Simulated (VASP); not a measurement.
# Be (P-1) in VASP: single point with LDA

Aim: the single point of Be with LDA.

All numbers are computed with VASP 6.6.1; they aren't measurements. Logs are shortened: lines on timing, memory, paths and dates and some standing lists are left out, and cuts for length are marked.

## 1. The cell of the first run

The typed cell holds 2 atoms: a = 2.285 Å, b = 2.285 Å, c = 3.584 Å, α = 90.00°, β = 90.00°, γ = 120.00°.

## 2. Single point, LDA

INCAR reads:

```
SYSTEM = Be
PREC = Accurate ; ENCUT = 600
EDIFF = 1E-6 ; ISMEAR = -1
SIGMA = 0.05 ; LREAL = .FALSE.
LASPH = .TRUE. ; NELM = 120
ALGO = Normal ; ISIF = 2
LWAVE = .FALSE. ; LCHARG = .FALSE.
GGA = CA ; NBANDS = 9
GGA_COMPAT = .FALSE.
```

KPOINTS reads:

```
regular mesh
0
G
  9 9 5
  0 0 0
```

POSCAR reads:

```
Be
1.0
    2.2853000000      0.0000000000      0.0000000000
   -1.1426500000      1.9791278600      0.0000000000
    0.0000000000      0.0000000000      3.5842000000
Be
2
Direct
    0.3958394939      0.6821056336      0.2518846110
    0.6046813694      0.3235223582      0.7430715003
```

Potentials or basis: VASP PAW LDA potentials, release 64 (Be).

Command:

```console
$ cat potpaw_LDA.64/Be/POTCAR > POTCAR
$ mpirun -np 1 vasp_std > vasp.out
```

OUTCAR:

```text
SYSTEM = Be
   PREC = Accurate
   ENCUT = 600
   EDIFF = 1E-6
   ISMEAR = -1
   LREAL = .FALSE.
   LASPH = .TRUE.
   NELM = 120
   ISIF = 2
   GGA = CA

 ion  position               nearest neighbor table
   1  0.396  0.682  0.252-   2 2.10   2 2.15   2 2.19   2 2.24   2 2.36
   2  0.605  0.324  0.743-   1 2.10   1 2.15   1 2.19   1 2.24   1 2.36

  LATTYP: Found a hexagonal cell.
 ALAT       =     2.2853000000
 C/A-ratio  =     1.5683717674

  Lattice vectors:

 A1 = (   2.2853000000,   0.0000000000,   0.0000000000)
 A2 = (  -1.1426500000,   1.9791278600,   0.0000000000)
 A3 = (   0.0000000000,   0.0000000000,   3.5842000000)

Analysis of symmetry for initial positions (statically):
=====================================================================
 Subroutine PRICEL returns:
 Original cell was already a primitive cell.

 Routine SETGRP: Setting up the symmetry group for a
 hexagonal supercell.

 Subroutine GETGRP returns: Found  2 space group operations
 (whereof  1 operations were pure point group operations)
 out of a pool of 24 trial point group operations.

The static configuration has the point symmetry C_1 .
 The point group associated with its full space group is S_2 .

Analysis of symmetry for dynamics (positions and initial velocities):
=====================================================================
 Subroutine PRICEL returns:
 Original cell was already a primitive cell.

 Routine SETGRP: Setting up the symmetry group for a
 hexagonal supercell.

 Subroutine GETGRP returns: Found  2 space group operations
 (whereof  1 operations were pure point group operations)
 out of a pool of 24 trial point group operations.

The dynamic configuration has the point symmetry C_1 .
 The point group associated with its full space group is S_2 .

 Subroutine INISYM returns: Found  2 space group operations
 (whereof  1 operations are pure point group operations),
 and found     1 'primitive' translations

----------------------------------------------------------------------------------------

                                     Primitive cell

  volume of cell :      16.2110

  direct lattice vectors                    reciprocal lattice vectors
     2.285300000  0.000000000  0.000000000     0.437579311  0.252636533  0.000000000
    -1.142650000  1.979127860  0.000000000     0.000000000  0.505273065  0.000000000
     0.000000000  0.000000000  3.584200000     0.000000000  0.000000000  0.279002288

  length of vectors
     2.285300000  2.285300004  3.584200000     0.505273066  0.505273065  0.279002288

  position of ions in fractional coordinates (direct lattice)
     0.395839494  0.682105634  0.251884611
     0.604681369  0.323522358  0.743071500

  ion indices of the primitive-cell ions
   primitive index   ion index
                 1           1
                 2           2

----------------------------------------------------------------------------------------

 KPOINTS: regular mesh

Automatic generation of k-mesh.
 Grid dimensions read from file:
 generate k-points for:    9    9    5

 Generating k-lattice:

  Cartesian coordinates                     Fractional coordinates (reciprocal lattice)
     0.048619923  0.028070726  0.000000000     0.111111111  0.000000000  0.000000000
     0.000000000  0.056141452  0.000000000     0.000000000  0.111111111  0.000000000
     0.000000000  0.000000000  0.055800458     0.000000000  0.000000000  0.200000000

  Length of vectors
     0.056141452  0.056141452  0.055800458

  Shift w.r.t. Gamma in fractional coordinates (k-lattice)
     0.000000000  0.000000000  0.000000000

 Subroutine IBZKPT returns following result:
 ===========================================

 Found    203 irreducible k-points:

 Following reciprocal coordinates:
            Coordinates               Weight
  0.000000  0.000000  0.000000      1.000000
  0.111111 -0.000000  0.000000      2.000000
  0.000000  0.111111  0.000000      2.000000
 -0.111111  0.111111  0.000000      2.000000
  0.222222 -0.000000  0.000000      2.000000
  0.000000  0.222222  0.000000      2.000000
[... 16 lines left out ...]
  0.333333  0.111111  0.000000      2.000000
 -0.111111  0.444444  0.000000      2.000000
 [... further k-points ...]
   k-points           NKPTS =    203   k-points in BZ     NKDIM =    203   number of bands    NBANDS=      9
   number of dos      NEDOS =    301   number of ions     NIONS =      2
   total plane-waves  NPLWV =   9720
   dimension x,y,z NGX =    18 NGY =   18 NGZ =   30
   dimension x,y,z NGXF=    36 NGYF=   36 NGZF=   60
   ions per type =               2
   NGX,Y,Z   is equivalent  to a cutoff of  13.09, 13.09, 13.91 a.u.
   NGXF,Y,Z  is equivalent  to a cutoff of  26.19, 26.19, 27.83 a.u.
 SYSTEM =  Be
   PREC   = accura    normal or accurate (medium, high low for compatibility)
   ISTART =      0    job   : 0-new  1-cont  2-samecut
   ICHARG =      2    charge: 1-file 2-atom 10-const
   ISPIN  =      1    spin polarized calculation?
   LNONCOLLINEAR =      F non collinear calculations
   LSORBIT =      F    spin-orbit coupling
   LASPH  =      T    aspherical Exc in radial PAW
   ENCUT  =  600.0 eV  44.10 Ry    6.64 a.u.   4.56  4.56  7.16*2*pi/ulx,y,z
   NELM   =    120;   NELMIN=  2; NELMDL= -5     # of ELM steps
   EDIFF  = 0.1E-05   stopping-criterion for ELM
   LREAL  =      F    real-space projection
   EDIFFG = 0.1E-04   stopping-criterion for IOM
   NSW    =      0    number of steps for IOM
   IBRION =     -1    ionic relax: 0-MD 1-quasi-New 2-CG
   NFREE  =      0    steps in history (QN), initial steepest desc. (CG)
   ISIF   =      2    stress and relaxation
   ISYM   =      2    0-nonsym 1-usesym 2-fastsym
   POTIM  = 0.5000    time-step for ionic-motion
   TEBEG  =    0.0;   TEEND  =   0.0 temperature during run
   PSTRESS=    0.0 pullay stress
   NELECT =       4.0000    total number of electrons
   NUPDOWN=      -1.0000    fix difference up-down
   EMIN   =  10.00;   EMAX   =-10.00  energy-range for DOS
   EFERMI =   0.00;   METHOD = LEGACY
   ISMEAR =    -1;   SIGMA  =   0.05  broadening in eV -4-tet -1-fermi 0-gaus
   EFERMI_NEDOS =   21; number of points for ismear=-14 and -15
   IALGO  =     38    algorithm
   IMIX   =      4    mixing-type and parameters
     AMIX     =   0.40;   BMIX     =  1.00
     AMIX_MAG =   1.60;   BMIX_MAG =  1.00
  volume/ion in A,a.u.               =       8.11        54.70
  Fermi-wavevector in a.u.,A,eV,Ry     =   1.026814  1.940397 14.345258  1.054347
  Thomas-Fermi vector in A             =   2.160726
   LORBIT       =      0    0 simple, 1 ext, 2 COOP (PROOUT), +10 PAW based schemes
   GGA     = CA    functional components
   LHFCALC =     F    Hartree Fock is set to
   AEXX    =    0.0000 exact exchange contribution
   IVDW    =     0    specifies the selected vdW correction
   LEPSILON=     F    determine dielectric tensor
   LRPA    =     F    only Hartree local field effects (RPA)
 non-spin polarized calculation
  energy-cutoff  :      600.00
  volume of cell :       16.21
 maximum number of plane-waves:       554
   NGX =  9   NGY =  9   NGZ = 15

 number of electron       4.0000000 magnetization

 Free energy of the ion-electron system (eV)
  ---------------------------------------------------
  ext. energy  EPLUGINS =         0.00000000
  ---------------------------------------------------
  free energy    TOTEN  =        -8.30016950 eV

  energy without entropy =       -8.30001305  energy(sigma->0) =       -8.30009128

 E-fermi :   6.5183     XC(G=0): -10.5383

 val. band max:        6.3238153203   @ k =  -0.3333   0.3333   0.0000
 cond. band min:       6.7480457499   @ k =  -0.3333   0.3333   0.0000
 fundamental gap:      0.4242304295
 Fermi energy:         6.5183327661

 k-point     1 :       0.0000    0.0000    0.0000
  band No.  band energies     occupation
      1      -4.4934      2.00000
      2       2.2359      2.00000
      3       7.7818      0.00000
      4      21.2664      0.00000
      5      23.0055      0.00000
      6      23.4381      0.00000
      7      25.9299      0.00000
      8      26.9267      0.00000
      9      32.5825      0.00000

 k-point     2 :       0.1111   -0.0000    0.0000
  band No.  band energies     occupation
      1      -4.1472      2.00000
      2       2.6827      2.00000
      3       7.9033      0.00000
      4      19.5348      0.00000
      5      20.0880      0.00000
      6      24.3169      0.00000
      7      25.8224      0.00000
      8      26.4993      0.00000
      9      30.0749      0.00000

 k-point     3 :       0.0000    0.1111    0.0000
  band No.  band energies     occupation
      1      -4.1486      2.00000
      2       2.6903      2.00000
      3       7.8623      0.00000
      4      19.4035      0.00000
      5      20.8935      0.00000
      6      23.3680      0.00000
      7      25.9134      0.00000
      8      26.1394      0.00000
      9      30.0638      0.00000

 k-point     4 :      -0.1111    0.1111    0.0000
  band No.  band energies     occupation
      1      -4.1491      2.00000
      2       2.6928      2.00000
      3       7.8494      0.00000
      4      19.4509      0.00000
      5      20.7392      0.00000
      6      23.8912      0.00000
      7      25.7820      0.00000
      8      26.0153      0.00000
      9      29.3952      0.00000

 k-point     5 :       0.2222   -0.0000    0.0000
  band No.  band energies     occupation
      1      -3.1099      2.00000
      2       4.0087      2.00000
      3       8.1876      0.00000
      4      14.8814      0.00000
      5      18.0536      0.00000
      6      23.5500      0.00000
      7      24.0946      0.00000
      8      24.4290      0.00000
      9      26.9563      0.00000

 k-point     6 :       0.0000    0.2222    0.0000
  band No.  band energies     occupation
      1      -3.1126      2.00000
      2       4.0475      2.00000
      3       7.9310      0.00000
      4      15.4888      0.00000
      5      18.5576      0.00000
      6      22.5550      0.00000
      7      23.0122      0.00000
      8      23.4330      0.00000
      9      28.6487      0.00000
[... 169 lines left out ...]
 k-point    21 :       0.1111    0.2222    0.0000
  band No.  band energies     occupation
      1      -2.0681      2.00000
      2       5.3580      2.00000
      3       7.9439      0.00000
      4      13.4214      0.00000
      5      15.5250      0.00000
      6      21.1141      0.00000
      7      21.9734      0.00000
      8      22.5587      0.00000
      9      27.1747      0.00000

 k-point    22 :       0.3333   -0.1111    0.0000
  band No.  band energies     occupation
      1      -2.0727      2.00000
      2       5.3318      2.00000
      3       8.2531      0.00000
      4      12.6774      0.00000
      5      15.5689      0.00000
      6      21.5679      0.00000
      7      22.5414      0.00000
      8      23.2707      0.00000
      9      26.4958      0.00000

 k-point    23 :       0.3333    0.1111    0.0000
  band No.  band energies     occupation
      1      -0.0595      2.00000
      2       6.7516      0.01866
      3       7.7499      0.00000
      4      11.0780      0.00000
      5      13.6055      0.00000
      6      17.3739      0.00000
      7      20.4233      0.00000
      8      22.2835      0.00000
      9      24.6035      0.00000

 k-point    24 :      -0.1111    0.4444    0.0000
  band No.  band energies     occupation
      1      -0.0214      2.00000
      2       6.0036      1.99993
      3       8.0627      0.00000
      4      11.6563      0.00000
      5      14.9695      0.00000
      6      16.0474      0.00000
      7      19.2991      0.00000
      8      21.7537      0.00000
      9      26.0190      0.00000

 [... further k-points ...]
[... 5 lines left out ...]
  --------------------------------------------------------------------------------------
  -------------------------------------------------------------------------------------
  Total       -0.9708641     -0.6012866     -0.5064339     -0.5035692     -0.0114031      0.0867738
  in kB      -95.9532554    -59.4268672    -50.0522997    -49.7691777     -1.1269974      8.5760980
  external PRESSURE =     -68.4774741 kB  Pullay stress =       0.0000000 kB

 VOLUME and BASIS-vectors are now :
 -----------------------------------------------------------------------------
  energy-cutoff  :      600.00
  volume of cell :       16.21
      direct lattice vectors                 reciprocal lattice vectors
     2.285300000  0.000000000  0.000000000     0.437579311  0.252636533  0.000000000
    -1.142650000  1.979127860  0.000000000     0.000000000  0.505273065  0.000000000
     0.000000000  0.000000000  3.584200000     0.000000000  0.000000000  0.279002288

 POSITION                                       TOTAL-FORCE (eV/Angst)
 -----------------------------------------------------------------------------------
      0.12520      1.34997      0.90280        -0.728073      0.079588     -0.240168
      1.01221      0.64029      2.66332         0.728073     -0.079588      0.240168
 -----------------------------------------------------------------------------------
    total drift:                                0.000000      0.000000      0.000000

  FREE ENERGIE OF THE ION-ELECTRON SYSTEM (eV)
  ---------------------------------------------------
  free  energy   TOTEN  =        -8.3001694985 eV

  energy  without entropy=       -8.3000130531  energy(sigma->0) =       -8.30009128
```

It took 23 s on 1 thread of AMD EPYC (Zen 4), shared host; peak memory 0.11 GiB.

Results:

- Free energy: -8.3002 eV
- Pressure: -6.8 GPa
- Largest force: 0.771 eV/Å
- Band gap on the k mesh: zero (bands 2 and 3 overlap by 1.69 eV)

Forces in eV/Å, atoms in the order of the input:
```
Be  -0.728  0.080 -0.240
Be   0.728 -0.080  0.240
```

Stress tensor (GPa, compression positive):
```
-9.60 -4.98  0.86
-4.98 -5.94 -0.11
 0.86 -0.11 -5.01
```

Caveat: the cell stands under tension.

The gap in the log of VASP goes by the Fermi energy; the results here count the filled bands.